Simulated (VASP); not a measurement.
# HfSi (wurtzite type) (P6_3/mmc) in VASP: further runs

Runs on HfSi (wurtzite type). Level: PBE. Tasks: single point.

Everything below comes from runs of VASP 6.6.1. Logs are shortened: lines on timing, memory, paths and dates and some standing lists are left out, and cuts for length are marked.

### 1 The cell of the first run

The structure is hexagonal, space group P6_3/mmc (No. 194). The conventional cell has a = 4.422 Å, b = 4.422 Å, c = 5.104 Å, α = 90.00°, β = 90.00°, γ = 120.00°. Hf (site symmetry -6m2) has 5 Si at 2.55 Å within 3.4 Å. Within 3.4 Å of Si (site symmetry -6m2) lie 5 Hf at 2.55 Å.

### 2 Single point, PBE

INCAR

```
PREC     = Accurate       # precision mode
ENCUT    = 520            # plane-wave cutoff, eV
EDIFF    = 1E-7           # SCF threshold, eV
ISMEAR   = -1             # smearing method
SIGMA    = 0.1            # smearing width, eV
LREAL    = False          # projectors in reciprocal space
LASPH    = True           # aspherical terms in the spheres
NELM     = 60             # most SCF steps
ALGO     = Normal         # electronic algorithm
ISIF     = 2              # what is computed and relaxed
LWAVE    = False          # write WAVECAR
LCHARG   = False          # write CHGCAR
GGA      = PE             # functional
NBANDS   = 22             # bands
```

KPOINTS

```
regular mesh
0
Gamma
  9 9 5
```

POSCAR

```
HfSi
1.0
    4.4217436102      0.0000000000      0.0000000000
   -2.2108718051      3.8293422954      0.0000000000
    0.0000000000      0.0000000000      5.1040436510
Hf Si
2 2
Direct
    0.3333333333      0.6666666667     -0.0619997789
    0.6666666667      0.3333333333      0.4380002211
    0.3333333333      0.6666666667      0.4379997789
    0.6666666667      0.3333333333      0.9379997789
```

Potentials or basis: VASP PAW PBE potentials, release 64 (Hf_pv, Si).

On the command line:

```
> cat potpaw_PBE.64/Hf_pv/POTCAR potpaw_PBE.64/Si/POTCAR > POTCAR
> mpirun -np 1 vasp_std > vasp.out
```

OUTCAR:

```text
PREC = Accurate
   ENCUT = 520
   EDIFF = 1E-7
   ISMEAR = -1
   LREAL = False
   LASPH = True
   NELM = 60
   ISIF = 2
   GGA = PE

 ion  position               nearest neighbor table
   1  0.333  0.667  0.938-   3 2.55   3 2.55   4 2.55   4 2.55   4 2.55   2 3.61   2 3.61   2 3.61
                             2 3.61   2 3.61   2 3.61
   2  0.667  0.333  0.438-   4 2.55   4 2.55   3 2.55   3 2.55   3 2.55   1 3.61   1 3.61   1 3.61
                             1 3.61   1 3.61   1 3.61
   3  0.333  0.667  0.438-   1 2.55   1 2.55   2 2.55   2 2.55   2 2.55
   4  0.667  0.333  0.938-   2 2.55   2 2.55   1 2.55   1 2.55   1 2.55

  LATTYP: Found a hexagonal cell.
 ALAT       =     4.4217436102
 C/A-ratio  =     1.1543056543

  Lattice vectors:

 A1 = (   4.4217436102,   0.0000000000,   0.0000000000)
 A2 = (  -2.2108718051,   3.8293422954,   0.0000000000)
 A3 = (   0.0000000000,   0.0000000000,   5.1040436510)

Analysis of symmetry for initial positions (statically):
=====================================================================
 Subroutine PRICEL returns:
 Original cell was already a primitive cell.

 Routine SETGRP: Setting up the symmetry group for a
 hexagonal supercell.

 Subroutine GETGRP returns: Found 24 space group operations
 (whereof  6 operations were pure point group operations)
 out of a pool of 24 trial point group operations.

The static configuration has the point symmetry C_3v.
 The point group associated with its full space group is D_6h.

Analysis of symmetry for dynamics (positions and initial velocities):
=====================================================================
 Subroutine PRICEL returns:
 Original cell was already a primitive cell.

 Routine SETGRP: Setting up the symmetry group for a
 hexagonal supercell.

 Subroutine GETGRP returns: Found 24 space group operations
 (whereof  6 operations were pure point group operations)
 out of a pool of 24 trial point group operations.

The dynamic configuration has the point symmetry C_3v.
 The point group associated with its full space group is D_6h.

 Subroutine INISYM returns: Found 24 space group operations
 (whereof  6 operations are pure point group operations),
 and found     1 'primitive' translations

----------------------------------------------------------------------------------------

[... 93 lines left out ...]
   LASPH  =      T    aspherical Exc in radial PAW
   ENCUT  =  520.0 eV  38.22 Ry    6.18 a.u.   8.22  8.22  9.49*2*pi/ulx,y,z
   NELM   =     60;   NELMIN=  2; NELMDL= -5     # of ELM steps
   EDIFF  = 0.1E-06   stopping-criterion for ELM
   LREAL  =      F    real-space projection
   EDIFFG = 0.1E-05   stopping-criterion for IOM
   NSW    =      0    number of steps for IOM
   IBRION =     -1    ionic relax: 0-MD 1-quasi-New 2-CG
   NFREE  =      0    steps in history (QN), initial steepest desc. (CG)
   ISIF   =      2    stress and relaxation
   ISYM   =      2    0-nonsym 1-usesym 2-fastsym
   POTIM  = 0.5000    time-step for ionic-motion
   TEBEG  =    0.0;   TEEND  =   0.0 temperature during run
   PSTRESS=    0.0 pullay stress
   NELECT =      28.0000    total number of electrons
   NUPDOWN=      -1.0000    fix difference up-down
   EMIN   =  10.00;   EMAX   =-10.00  energy-range for DOS
   EFERMI =   0.00;   METHOD = LEGACY
   ISMEAR =    -1;   SIGMA  =   0.10  broadening in eV -4-tet -1-fermi 0-gaus
   EFERMI_NEDOS =   21; number of points for ismear=-14 and -15
   IALGO  =     38    algorithm
   IMIX   =      4    mixing-type and parameters
     AMIX     =   0.40;   BMIX     =  1.00
     AMIX_MAG =   1.60;   BMIX_MAG =  1.00
  volume/ion in A,a.u.               =      21.61       145.80
  Fermi-wavevector in a.u.,A,eV,Ry     =   1.124390  2.124788 17.201191  1.264252
  Thomas-Fermi vector in A             =   2.261061
   LORBIT       =      0    0 simple, 1 ext, 2 COOP (PROOUT), +10 PAW based schemes
   GGA     = PE    functional components
   LHFCALC =     F    Hartree Fock is set to
   AEXX    =    0.0000 exact exchange contribution
   IVDW    =     0    specifies the selected vdW correction
   LEPSILON=     F    determine dielectric tensor
   LRPA    =     F    only Hartree local field effects (RPA)
 non-spin polarized calculation
  energy-cutoff  :      520.00
  volume of cell :       86.42
 maximum number of plane-waves:      2344
 NGX is ok and might be reduce to    36
   NGX = 17   NGY = 17   NGZ = 19

 number of electron      28.0000001 magnetization

 Free energy of the ion-electron system (eV)
  ---------------------------------------------------
  ext. energy  EPLUGINS =         0.00000000
  ---------------------------------------------------
  free energy    TOTEN  =       -31.01339865 eV

  energy without entropy =      -30.98847764  energy(sigma->0) =      -31.00093814

 E-fermi :   4.3736     XC(G=0): -10.1625

 val. band max:        4.2521089992   @ k =   0.3333   0.0000   0.0000
 cond. band min:       4.4033148706   @ k =   0.1111   0.0000   0.2000
 fundamental gap:      0.1512058714
 Fermi energy:         4.3736260399

 k-point     1 :       0.0000    0.0000    0.0000
  band No.  band energies     occupation
      1     -25.8551      2.00000
      2     -25.8551      2.00000
      3     -25.7819      2.00000
      4     -25.7819      2.00000
      5     -25.7154      2.00000
      6     -25.5335      2.00000
[... 589 lines left out ...]
     21       8.7385      0.00000
     22       9.3071      0.00000

 [... further k-points ...]

------------------------ aborting loop because EDIFF is reached ----------------------------------------

  FORCE on cell =-STRESS in cart. coord.  units (eV):
  Direction    XX          YY          ZZ          XY          YZ          ZX
  --------------------------------------------------------------------------------------
  -------------------------------------------------------------------------------------
  Total        5.9503101      5.9503101      6.0634365      0.0000000      0.0000000     -0.0000000
  in kB      110.3108057    110.3108057    112.4080174      0.0000000      0.0000000     -0.0000000
  external PRESSURE =     111.0098763 kB  Pullay stress =       0.0000000 kB

 VOLUME and BASIS-vectors are now :
 -----------------------------------------------------------------------------
  energy-cutoff  :      520.00
  volume of cell :       86.42
      direct lattice vectors                 reciprocal lattice vectors
     4.421743610  0.000000000  0.000000000     0.226155130  0.130570725  0.000000000
    -2.210871805  3.829342295  0.000000000     0.000000000  0.261141450  0.000000000
     0.000000000  0.000000000  5.104043651     0.000000000  0.000000000  0.195923089

 POSITION                                       TOTAL-FORCE (eV/Angst)
 -----------------------------------------------------------------------------------
     -0.00000      2.55289      4.78759         0.000000      0.000000      0.000000
      2.21087      1.27645      2.23557        -0.000000     -0.000000      0.000000
     -0.00000      2.55289      2.23557         0.000000      0.000000     -0.000000
      2.21087      1.27645      4.78759        -0.000000     -0.000000      0.000000
 -----------------------------------------------------------------------------------
    total drift:                               -0.000000      0.000000     -0.000071

  FREE ENERGIE OF THE ION-ELECTRON SYSTEM (eV)
  ---------------------------------------------------
  free  energy   TOTEN  =       -31.0133986532 eV

  energy  without entropy=      -30.9884776367  energy(sigma->0) =      -31.00093814
```

OSZICAR:

```text
N       E                     dE             d eps       ncg     rms          rms(c)
DAV:   1     0.902476387795E+02    0.90248E+02   -0.14289E+04  1584   0.115E+03
DAV:   2    -0.280739037718E+02   -0.11832E+03   -0.11302E+03  1928   0.262E+02
DAV:   3    -0.332181549102E+02   -0.51443E+01   -0.50769E+01  2130   0.381E+01
DAV:   4    -0.332936895409E+02   -0.75535E-01   -0.75466E-01  1978   0.545E+00
DAV:   5    -0.332950634454E+02   -0.13739E-02   -0.13737E-02  2160   0.691E-01    0.696E+01
DAV:   6    -0.312214569901E+02    0.20736E+01   -0.46493E+00  1882   0.887E+00    0.427E+01
DAV:   7    -0.311096277606E+02    0.11183E+00   -0.25559E+00  1972   0.703E+00    0.498E+00
DAV:   8    -0.310136947016E+02    0.95933E-01   -0.62510E-01  1766   0.335E+00    0.731E-01
DAV:   9    -0.310133149176E+02    0.37978E-03   -0.18924E-02  1932   0.785E-01    0.352E-01
DAV:  10    -0.310134082775E+02   -0.93360E-04   -0.92094E-04  2012   0.142E-01    0.291E-01
DAV:  11    -0.310133966014E+02    0.11676E-04   -0.24005E-04  1992   0.662E-02    0.377E-02
DAV:  12    -0.310133972311E+02   -0.62972E-06   -0.88987E-06  1900   0.166E-02    0.106E-02
DAV:  13    -0.310133986419E+02   -0.14108E-05   -0.21272E-06  1910   0.701E-03    0.715E-03
DAV:  14    -0.310133986532E+02   -0.11346E-07   -0.10124E-07  1524   0.154E-03
   1 F= -.31013399E+02 E0= -.31000938E+02  d E =-.249210E-01
```

stdout:

```text
POSCAR found type information on POSCAR HfSi
 POSCAR found :  2 types and       4 ions
 scaLAPACK will be used
 LDA part: xc-table for (Slater+PW92), standard interpolation
 POSCAR, INCAR and KPOINTS ok, starting setup
 FFT: planning ... GRIDC
 FFT: planning ... GRID_SOFT
 FFT: planning ... GRID
 WAVECAR not read
 entering main loop
```

Wall time 64 s (1 thread of Intel Xeon 8259CL, shared host); peak memory 0.25 GiB.

Results:

```
Free energy            : -31.0134 eV
Pressure               : 11.1 GPa
Band gap on the k mesh : zero (bands 14 and 15 overlap by 0.57 eV)
```

Caveat: the cell stands under pressure; spin-orbit coupling is left out, which moves the levels of the heavy elements.

### 3 Single point, PBE

INCAR

```
SYSTEM = HfSi
PREC = Accurate ; ENCUT = 520
EDIFF = 1E-7 ; ISMEAR = -1
SIGMA = 0.1 ; LREAL = .False.
LASPH = .True. ; NELM = 100
ALGO = Normal ; ISIF = 2
LWAVE = .False. ; LCHARG = .False.
GGA = PE ; NBANDS = 22
```

KPOINTS

```
regular mesh
0
Gamma
  9 9 5
  0 0 0
```

POSCAR is that of step 2.

Potentials or basis: VASP PAW PBE potentials, release 64 (Hf_pv, Si).

On the command line:

```
> cat potpaw_PBE.64/Hf_pv/POTCAR potpaw_PBE.64/Si/POTCAR > POTCAR
> mpirun -np 1 vasp_std > vasp.out
```

OUTCAR:

```text
SYSTEM = HfSi
   PREC = Accurate
   ENCUT = 520
   EDIFF = 1E-7
   ISMEAR = -1
   LREAL = .False.
   LASPH = .True.
   NELM = 100
   ISIF = 2
   GGA = PE

 ion  position               nearest neighbor table
   1  0.333  0.667  0.938-   3 2.55   3 2.55   4 2.55   4 2.55   4 2.55   2 3.61   2 3.61   2 3.61
                             2 3.61   2 3.61   2 3.61
   2  0.667  0.333  0.438-   4 2.55   4 2.55   3 2.55   3 2.55   3 2.55   1 3.61   1 3.61   1 3.61
                             1 3.61   1 3.61   1 3.61
   3  0.333  0.667  0.438-   1 2.55   1 2.55   2 2.55   2 2.55   2 2.55
   4  0.667  0.333  0.938-   2 2.55   2 2.55   1 2.55   1 2.55   1 2.55

[... 804 lines left out ...]
  -------------------------------------------------------------------------------------
  Total        5.9503101      5.9503101      6.0634365      0.0000000      0.0000000     -0.0000000
  in kB      110.3108057    110.3108057    112.4080174      0.0000000      0.0000000     -0.0000000
  external PRESSURE =     111.0098763 kB  Pullay stress =       0.0000000 kB

 VOLUME and BASIS-vectors are now :
 -----------------------------------------------------------------------------
  energy-cutoff  :      520.00
  volume of cell :       86.42
      direct lattice vectors                 reciprocal lattice vectors
     4.421743610  0.000000000  0.000000000     0.226155130  0.130570725  0.000000000
    -2.210871805  3.829342295  0.000000000     0.000000000  0.261141450  0.000000000
     0.000000000  0.000000000  5.104043651     0.000000000  0.000000000  0.195923089

 POSITION                                       TOTAL-FORCE (eV/Angst)
 -----------------------------------------------------------------------------------
     -0.00000      2.55289      4.78759         0.000000      0.000000      0.000000
      2.21087      1.27645      2.23557        -0.000000     -0.000000      0.000000
     -0.00000      2.55289      2.23557         0.000000      0.000000     -0.000000
      2.21087      1.27645      4.78759        -0.000000     -0.000000      0.000000
 -----------------------------------------------------------------------------------
    total drift:                               -0.000000      0.000000     -0.000071

  FREE ENERGIE OF THE ION-ELECTRON SYSTEM (eV)
  ---------------------------------------------------
  free  energy   TOTEN  =       -31.0133986532 eV

  energy  without entropy=      -30.9884776367  energy(sigma->0) =      -31.00093814
```

stdout:

```text
POSCAR found type information on POSCAR HfSi
 POSCAR found :  2 types and       4 ions
 scaLAPACK will be used
 LDA part: xc-table for (Slater+PW92), standard interpolation
 POSCAR, INCAR and KPOINTS ok, starting setup
 FFT: planning ... GRIDC
 FFT: planning ... GRID_SOFT
 FFT: planning ... GRID
 WAVECAR not read
 entering main loop
```

Wall time 63 s (1 thread of Intel Xeon 8259CL, shared host); peak memory 0.25 GiB.

What came out:

| Property | Result |
| --- | --- |
| Free energy | -31.0134 eV |
| Pressure | 11.1 GPa |
| Band gap on the k mesh | zero (bands 14 and 15 overlap by 0.57 eV) |

Stress tensor (GPa, compression positive):
```
11.03  0.00  0.00
 0.00 11.03  0.00
 0.00  0.00 11.24
```

Levels at points of the mesh, in eV from the Fermi level:
| k point | band 12 | band 13 | band 14 | band 15 | band 16 | band 17 |
| --- | --- | --- | --- | --- | --- | --- |
| (0.00, 0.00, 0.00) | -1.47 | -1.47 | 0.40 | 0.40 | 1.43 | 3.35 |

Caveat: the cell stands under pressure; spin-orbit coupling is left out, which moves the levels of the heavy elements.

(Part 1 of 2 ends here.)
